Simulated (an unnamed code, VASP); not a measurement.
**GePt: VASP beside the unnamed code**

INCAR

```
ALGO = Normal
EDIFF = 1E-7
EDIFFG = -0.01
ENCUT = 500
GGA = PE
GGA_COMPAT = False
IBRION = 2
ISIF = 3
ISMEAR = 0
LASPH = True
LCHARG = False
LREAL = False
LWAVE = False
NELM = 120
NELMIN = 4
NSW = 80
PREC = Accurate
SIGMA = 0.1
```

The input KPOINTS:

```
k-points
0
Gamma
  14 14 14
```

Contents of POSCAR:

```
GePt
1.0
    3.2033367523      0.0000000000      0.0000000000
    0.0000000000      3.2033367523      0.0000000000
    0.0000000000      0.0000000000      3.1605743337
Ge Pt
1 1
Direct
    0.0000000000      0.0000000000      0.0000000000
    0.5000000000      0.5000000000      0.5000000000
```

Input for the unnamed code:

```yaml
crystal:
  lattice:
    - [3.2033367523, 0.0, 0.0]
    - [0.0, 3.2033367523, 0.0]
    - [0.0, 0.0, 3.1605743337]
  atoms:
    - { symbol: Ge, position: [0.0, 0.0, 0.0] }
    - { symbol: Pt, position: [0.5, 0.5, 0.5] }
basis:
  ecutwfc: 420
kpoints:
  mp_grid: { grid: [14, 14, 14] }
hamiltonian:
  xc: pbe
scf:
  occupations: { method: gaussian, width: 0.1 }
output:
  forces: true
  stress: true
  eigenvalues: true
relax:
  adjacent_minimum: "off"
  f_tol: 0.01
  max_steps: 60
  cell: { stress_tol: 0.1 }
```

Alike in both runs: task relaxation of cell and atoms; functional PBE; k mesh 14 × 14 × 14; occupations gaussian, width 0.1 eV; no spin polarisation.

|  | VASP | unnamed code |
| --- | --- | --- |
| version | VASP 6.6.1 | unnamed code |
| potentials or method | VASP PAW PBE potentials, release 64 (Ge_d, Pt), cutoff 500 eV | scalar-relativistic, plane waves, PAW |
| valence electrons in the cell | 24 | 32 |

VASP gave:

| Quantity | Value |
| --- | --- |
| gap on the k mesh at the Fermi level, each at its own relaxed structure (eV) | none |
| relaxed volume (Å³/atom) | 16.22 |
| relaxed cell length with the largest relative difference (Å) | 3.190 |

Q: Estimate the unnamed code's values.

A: gap on the k mesh at the Fermi level, each at its own relaxed structure (eV): none; relaxed volume (Å³/atom): 16.21; relaxed cell length with the largest relative difference (Å): 3.188.

A gap of «none» marks a metal or a gap that the smearing closes. VASP's potentials hold 24 valence electrons a cell and the unnamed code's 32, so a difference there can come from the potentials and not from the codes.

Spin-orbit coupling is off throughout.

Time and hardware:

|  | VASP | unnamed code |
| --- | --- | --- |
| wall time | not given | 44 s |
| run on | 1 core | 1 thread |
| processor | Intel Xeon 6975P-C | not recorded |
| launch command | `mpirun -np 1 vasp_std > vasp.out` | `dft run input.yaml --threads 1 --pin off --max-ram 1331MiB --backend cpu --events-out ev --progress --plain --runs-dir out` |

Each time is that of a single run on a host shared with other jobs, which can slow it. The unnamed code's time covers its whole relaxation, of 4 steps. The unnamed code was a development build.
